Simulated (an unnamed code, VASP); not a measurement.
## One calculation of LuScN2, two programs

Contents of POSCAR:

```
LuScN2
1.0
    3.2057918172      0.0000000000      0.0000000000
    0.0000000000      3.2057918172      0.0000000000
    0.0000000000      0.0000000000      4.5245357442
Sc N Lu
1 2 1
Direct
    0.0000000000      0.0000000000      0.0000000000
    0.0000000000      0.0000000000      0.5000000000
    0.5000000000      0.5000000000      0.0000000000
    0.5000000000      0.5000000000      0.5000000000
```

Contents of INCAR.step1:

```
PREC     = Accurate       # precision mode
ENCUT    = 520            # plane-wave cutoff, eV
ISMEAR   = -1             # smearing method
SIGMA    = 0.02           # smearing width, eV
LREAL    = F              # projectors in reciprocal space
LASPH    = T              # aspherical terms in the spheres
NELM     = 60             # most SCF steps
NBANDS   = 31             # bands
GGA      = PE             # functional
ALGO     = Normal         # electronic algorithm
EDIFF    = 1E-4           # SCF threshold, eV
LWAVE    = T              # write WAVECAR
LCHARG   = F              # write CHGCAR
```

File INCAR.step2:

```
PREC     = Accurate       # precision mode
ENCUT    = 520            # plane-wave cutoff, eV
EDIFF    = 1E-6           # SCF threshold, eV
ISMEAR   = -1             # smearing method
SIGMA    = 0.02           # smearing width, eV
LREAL    = F              # projectors in reciprocal space
LASPH    = T              # aspherical terms in the spheres
NELM     = 60             # most SCF steps
ALGO     = Normal         # electronic algorithm
ISIF     = 2              # what is computed and relaxed
LWAVE    = F              # write WAVECAR
LCHARG   = T              # write CHGCAR
METAGGA  = R2SCAN         # meta-GGA
LMIXTAU  = T            
LELF     = T              # ELF
LVHAR    = T            
NBANDS   = 31             # bands
ISTART   = 1
```

File KPOINTS:

```
regular mesh
0
Gamma
  6 6 4
```

Input for the unnamed code:

```yaml
crystal:
  lattice:
    - [3.2057918172, 0.0, 0.0]
    - [0.0, 3.2057918172, 0.0]
    - [0.0, 0.0, 4.5245357442]
  atoms:
    - { symbol: Sc, position: [0.0, 0.0, 0.0] }
    - { symbol: "N", position: [0.0, 0.0, 0.5] }
    - { symbol: Lu, position: [0.5, 0.5, 0.5] }
    - { symbol: "N", position: [0.5, 0.5, 0.0] }
kpoints:
  mp_grid: { grid: [6, 6, 4] }
hamiltonian:
  xc: r2scan
scf:
  occupations: { method: fermi_dirac, width: 0.02 }
  n_extra_bands: 5
output:
  forces: true
  stress: true
  eigenvalues: true
```

Alike in both runs: task single point; functional r2SCAN; k mesh 6 × 6 × 4; occupations fermi-dirac, width 0.02 eV; no spin polarisation.

|  | VASP | unnamed code |
| --- | --- | --- |
| version | VASP 6.6.1 | unnamed code |
| potentials or method | VASP PAW PBE potentials, release 64 (Sc_sv, N, Lu) | plane waves, PAW |
| plane-wave cutoff (eV) | 520 | 500 |
| valence electrons in the cell | 46 | 46 |

VASP gave:

* pressure (GPa): 15.8

**Question.** Estimate the unnamed code's values.

**Answer.** Pressure (GPa): 13.5.

VASP's potentials were made for PBE, not for r2SCAN.

Spin-orbit coupling is off throughout.

Cost of the runs:

|  | unnamed code | VASP |
| --- | --- | --- |
| wall time | 4.2 s | not given |
| run on | 2 threads | 1 core |
| processor | Arm Neoverse V1 | Intel Xeon 8259CL |
| launch command | `dft run input.yaml --threads 2 --pin off --max-ram 2764MiB --backend cpu --events-out ev --progress --plain --runs-dir out` | `mpirun -np 1 vasp_std > vasp.out` |

Each time is that of a single run on a shared host, so it is rough. A run may also have computed things that aren't shown. The unnamed code was a development build. These times show the scale of the cost.
